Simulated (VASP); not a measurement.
Wanted: the native input for a VASP 6.6.1 run.

```
Task                   : single point
Functional             : PBEsol
Potentials or basis    : VASP PAW PBE potentials, release 64 (Ni)
Cutoff                 : 520 eV
k mesh                 : 13 × 13 × 13
Occupations            : fermi-dirac, width 0.05 eV
Spin                   : collinear spin, ferromagnetic start
Starting moments       : [0.527, 0.527] μB
Dipole correction      : no
Further INCAR settings : ALGO = Normal; EDIFF = 1e-07; NBANDS = 21
```

The structure of Ni lies in POSCAR:

```
Ni
1.0
    0.0000000000      2.3442058457      2.3442058457
    2.3442058457      0.0000000000      2.3442058457
    2.3442058457      2.3442058457      0.0000000000
Ni
2
Direct
    0.0000000000      0.0000000000      0.0000000000
    0.5000000000      0.5000000000      0.5000000000
```

This isn't the form of Ni at room conditions, which is fcc.

The input as run:

INCAR

```
PREC = Accurate
ENCUT = 520
EDIFF = 1E-7
ISMEAR = -1
SIGMA = 0.05
LREAL = False
LASPH = True
NELM = 150
ALGO = Normal
ISIF = 2
LWAVE = False
LCHARG = False
ISPIN = 2
MAGMOM = 0.527 0.527
LORBIT = 11
LMAXMIX = 4
GGA = PS
NBANDS = 21
```

KPOINTS

```
regular mesh
0
Gamma
  13 13 13
```

Potentials or basis: VASP PAW PBE potentials, release 64 (Ni).

Run with:

```sh
$ cat potpaw_PBE.64/Ni/POTCAR > POTCAR
$ mpirun -np 1 vasp_std > vasp.out
```

It gave:

* Pressure: -9.9 GPa
* Net moment: 1.17 μB per cell
* Site moments: Ni +0.59 μB
* Valence electrons inside the program's atomic spheres: Ni 9.22

Caveat: the cell stands under tension; the PAW data sets were made with another functional, which shifts forces and pressure a little.

Run time: 63 s on 1 thread of Intel(R) Xeon(R) 6975P-C (Granite Rapids), with other jobs on the host, peak memory 0.21 GiB.
